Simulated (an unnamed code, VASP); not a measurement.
Two plane-wave programs on CdRuC4N4

```xyz
10
Lattice="6.2223 0.0000 0.0000 0.0000 6.2223 0.0000 0.0000 0.0000 6.2223" Properties=species:S:1:pos:R:3 pbc="T T T"
Cd    0.0000    0.0000    0.0000
Ru    3.1112    3.1112    3.1112
C     1.2838    1.2838    1.2838
C     1.2838    4.9386    4.9386
C     4.9386    1.2838    4.9386
C     4.9386    4.9386    1.2838
N     1.9610    1.9610    1.9610
N     1.9610    4.2613    4.2613
N     4.2613    1.9610    4.2613
N     4.2613    4.2613    1.9610
```

Alike in both runs: functional PBE; k mesh 6 × 6 × 6; occupations gaussian, width 0.1 eV; collinear spin.

The unnamed code relaxed the structure, and its values are those at the end. VASP's run is a single point on that final structure, the one shown.

```csv
,VASP,unnamed code
version,VASP 6.6.1,unnamed code
potentials or method,"VASP PAW PBE potentials, release 64 (Cd, Ru_pv, C, N)","scalar-relativistic, plane waves, PAW"
plane-wave cutoff (eV),520,420
valence electrons in the cell,62,72
```

The unnamed code gave:

| Property | Result |
| --- | --- |
| gap on the k mesh at the Fermi level (eV) | none |
| pressure (GPa) | 0.0 |
| rms of the force components (eV/Å) | 0.003 |
| net moment per atom (μB) | 0.20 |
| size of the moment on the site where the two differ most (μB) | 0.99 |

What did VASP give for the same quantities?

gap on the k mesh at the Fermi level (eV): none; pressure (GPa): 0.4; rms of the force components (eV/Å): 0.172; net moment per atom (μB): 0.20; size of the moment on the site where the two differ most (μB): 1.34.

Site moments also hang on the region over which each program counts them. A gap of «none» marks a metal or a gap that the smearing closes. One of these differences is far larger than is usual between the two programs; its cause wasn't traced. VASP's potentials hold 62 valence electrons a cell and the unnamed code's 72, so a difference there can come from the potentials and not from the codes.

Noted on VASP's run: the standard files for N, O and F lose accuracy on very short bonds.

Time and hardware:

|  | unnamed code | VASP |
| --- | --- | --- |
| wall time | 184 s | not given |
| run on | 1 thread | 1 core |
| processor | Intel Xeon Platinum 8375C (Ice Lake) | virtual AMD Turin |
| launch command | `dft run input.yaml --threads 1 --pin off --max-ram 2560MiB --backend cpu --events-out ev --progress --plain --runs-dir out` | `mpirun -np 1 vasp_std > vasp.out` |

Each run was timed once on a shared host, so it is rough. The unnamed code's time covers its whole relaxation, of 4 steps. The unnamed code was a development build. These times show the scale of the cost.
